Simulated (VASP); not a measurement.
A run of VASP 6.6.1:

The input INCAR:

```
ALGO = Normal
EDIFF = 1E-7
ENCUT = 520
GGA = CA
ISIF = 2
ISMEAR = -1
LASPH = T
LCHARG = F
LREAL = F
LWAVE = F
NBANDS = 11
NELM = 100
PREC = Accurate
SIGMA = 0.08
```

KPOINTS

```
k-points
0
Gamma
  13 13 13
```

Contents of POSCAR:

```
Ca
1.0
    2.7686166755      0.0000000000      0.0000000000
    0.0000000000      2.7686166755      0.0000000000
    0.0000000000      0.0000000000      2.7686166755
Ca
1
Direct
    0.0000000000      0.0000000000      0.0000000000
```

Potentials or basis: VASP PAW LDA potentials, release 64 (Ca_sv).

Launch:

```sh
$ cat potpaw_LDA.64/Ca_sv/POTCAR > POTCAR
$ mpirun -np 1 vasp_std > vasp.out
```

Hardware: 1 thread of Intel Xeon 8259CL, on a shared host.

Problem. How long does it take, and how much memory?

Solution. Wall time 21 s on 1 thread of Intel Xeon 8259CL, on a shared host, peak memory 0.14 GiB. Counts: scf iterations 11, k points 84.
